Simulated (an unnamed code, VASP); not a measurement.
# Two plane-wave programs on Tl

The input INCAR:

```
SYSTEM = Tl
ALGO     = Normal         ! electronic algorithm
EDIFF    = 1E-6           ! SCF threshold, eV
ENCUT    = 520            ! plane-wave cutoff, eV
ISIF     = 2              ! what is computed and relaxed
ISMEAR   = 0              ! smearing method
LASPH    = .True.         ! aspherical terms in the spheres
LCHARG   = .False.        ! write CHGCAR
LREAL    = .False.        ! projectors in reciprocal space
LWAVE    = .False.        ! write WAVECAR
NBANDS   = 20             ! bands
NELM     = 100            ! most SCF steps
PREC     = Accurate       ! precision mode
SIGMA    = 0.3            ! smearing width, eV
```

The input KPOINTS:

```
k-points
0
Gamma
  11 11 6
  0 0 0
```

Contents of POSCAR:

```
Tl
1.0
    3.4014029632      0.0000000000      0.0000000000
   -1.7007014816      2.9457013746      0.0000000000
    0.0000000000      0.0000000000      5.4430041633
Tl
2
Direct
    0.3333333333      0.6666666667      0.2500000000
    0.6666666667      0.3333333333      0.7500000000
```

Input for the unnamed code:

```yaml
crystal:
  lattice:
    - [3.4014029632, 0.0, 0.0]
    - [-1.7007014816, 2.9457013746, 0.0]
    - [0.0, 0.0, 5.4430041633]
  atoms:
    - { symbol: Tl, position: [0.3333333333, 0.6666666667, 0.25] }
    - { symbol: Tl, position: [0.6666666667, 0.3333333333, 0.75] }
hamiltonian:
  xc: lda
  pseudopotentials:
    kind: paw
    paw:
      Tl: "pseudopotentials/Tl.paw"
basis:
  ecutwfc: 420
  fft_grid_basis: typed
kpoints:
  mp_grid: { grid: [11, 11, 6], shift: [0, 0, 0] }
magnetization:
  spin_polarized: false
scf:
  occupations: { method: gaussian, width: 0.3 }
  lower_state_search: "off"
output:
  stress: true
```

Alike in both runs: task single point; functional LDA; k mesh 11 × 11 × 6; occupations gaussian, width 0.3 eV; no spin polarisation.

|  | VASP | unnamed code |
| --- | --- | --- |
| version | VASP 6.6.1 | unnamed code |
| potentials or method | VASP PAW LDA potentials, release 64 (Tl_d) | plane waves (420 eV) with PAW, scalar-relativistic |
| plane-wave cutoff (eV) | 520 | 420 |
| valence electrons in the cell | 26 | 26 |

```csv
,VASP,unnamed code,unnamed code less VASP
pressure (GPa),0.1,0.0,-0.10
"traceless stress, the component that is largest in VASP (GPa)",-0.02,-0.05,-0.033
```

The unnamed code warns that its potentials were made for another functional, while VASP's fit it. LDA's correlation is that of Perdew and Zunger in VASP and of Perdew and Wang (1992) in the unnamed code.

Spin-orbit coupling is off throughout.

How long it took:

|  | unnamed code | VASP |
| --- | --- | --- |
| wall time | 1.4 s | not given |
| run on | 2 threads | 1 core |
| processor | Arm Neoverse V1 | Intel Xeon Platinum 8488C (Sapphire Rapids) |
| launch command | `dft run input.yaml --threads 2 --pin off --max-ram 5120MiB --backend cpu --events-out ev --progress --plain --runs-dir out` | `mpirun -np 1 vasp_std > vasp.out` |

Each run was timed once on a host shared with other jobs, which can slow it. A time includes anything else that the run computed. The unnamed code was a development build.
